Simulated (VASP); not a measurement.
Here is a VASP 6.6.1 calculation.

INCAR

```
SYSTEM = Mg
PREC = Accurate
ENCUT = 600
EDIFF = 1E-6
ISMEAR = -1
SIGMA = 0.02
LREAL = .False.
LASPH = .True.
NELM = 120
ALGO = Normal
ISIF = 2
LWAVE = .False.
LCHARG = .False.
GGA = PS
NBANDS = 18
GGA_COMPAT = .False.
```

Contents of KPOINTS:

```
Automatic mesh
0
Gamma
  4 4 4
  0 0 0
```

The input POSCAR:

```
Mg
1.0
   -2.9530000000      2.9530000000      2.9530000000
    2.9530000000     -2.9530000000      2.9530000000
    2.9530000000      2.9530000000     -2.9530000000
Mg
8
Direct
    0.0000000000      0.0000000000      0.0000000000
    0.0000000000      0.0000000000      0.5000000000
    0.0000000000      0.5000000000      0.0000000000
    0.0000000000      0.5000000000      0.5000000000
    0.5000000000      0.0000000000      0.0000000000
    0.5000000000      0.0000000000      0.5000000000
    0.5000000000      0.5000000000      0.0000000000
    0.5000000000      0.5000000000      0.5000000000
```

Potentials or basis: VASP PAW PBE potentials, release 64 (Mg).

Launch:

```bash
$ cat potpaw_PBE.64/Mg/POTCAR > POTCAR
$ mpirun -np 1 vasp_std > vasp.out
```

(1) Predict the pressure.

(2) What does it give for the band gap on the k mesh?

## Answers

(1) 61.3 GPa.

(2) zero (bands 8 and 9 overlap by 2.15 eV).

Caveat: the k points lie up to 0.38 Å⁻¹ apart, too coarse for converged energies and pressures of a metal; the PAW data sets were made with another functional, which shifts forces and pressure a little.

The PBEsol single point behind this (8 atoms in its input) took 12 s on one MPI rank of Intel Xeon 6975P-C (Granite Rapids). The host was shared with other jobs.
